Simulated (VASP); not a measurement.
Al4AsN3:

```xyz
8
Lattice="4.7026 0.0000 0.0000 0.0000 4.7026 0.0000 0.0000 0.0000 4.7026" Properties=species:S:1:pos:R:3 pbc="T T T"
N     2.3513    0.0000    0.0000
N     0.0000    2.3513    0.0000
N     0.0000    0.0000    2.3513
Al    1.0558    3.6468    3.6468
Al    3.6468    1.0558    3.6468
Al    3.6468    3.6468    1.0558
Al    1.0558    1.0558    1.0558
As    2.3513    2.3513    2.3513
```

Base run:

```yaml
Program: VASP 6.6.1
Functional: r2SCAN
Potentials_or_basis: VASP PAW PBE potentials, release 64 (N, Al, As)
Cutoff: 660 eV
k_mesh: 4 × 4 × 4
Occupations: fermi-dirac, width 0.02 eV
Spin: no spin polarisation
```

Its results: band gap on the k mesh zero (bands 16 and 17 overlap by 0.14 eV); pressure -0.1 GPa; largest force 0.143 eV/Å.

The run is repeated on the same cell with these changes: functional from r2SCAN to PBE; cutoff from 660 eV to 600 eV; k mesh from 4 × 4 × 4 to 6 × 6 × 6. What comes out?

Band gap on the k mesh zero (bands 16 and 17 overlap by 0.13 eV); pressure 3.5 GPa; largest force 0.338 eV/Å.

Several settings changed at once.

Caveats: semilocal functionals underestimate gaps, and a narrow one can read as zero; the PAW data sets were made with another functional, which shifts forces and pressure a little (at least some runs); the cell stands under pressure (at least some runs).

Wall-clock times with 8 atoms in the input: PBE single point, 64 s; r2SCAN single point, 2.5 min. They ran on one MPI rank of Intel Xeon 8481C. Launch command: `mpirun -np 1 vasp_std > vasp.out`. This isn't a like-for-like benchmark. The hosts were shared with other jobs.
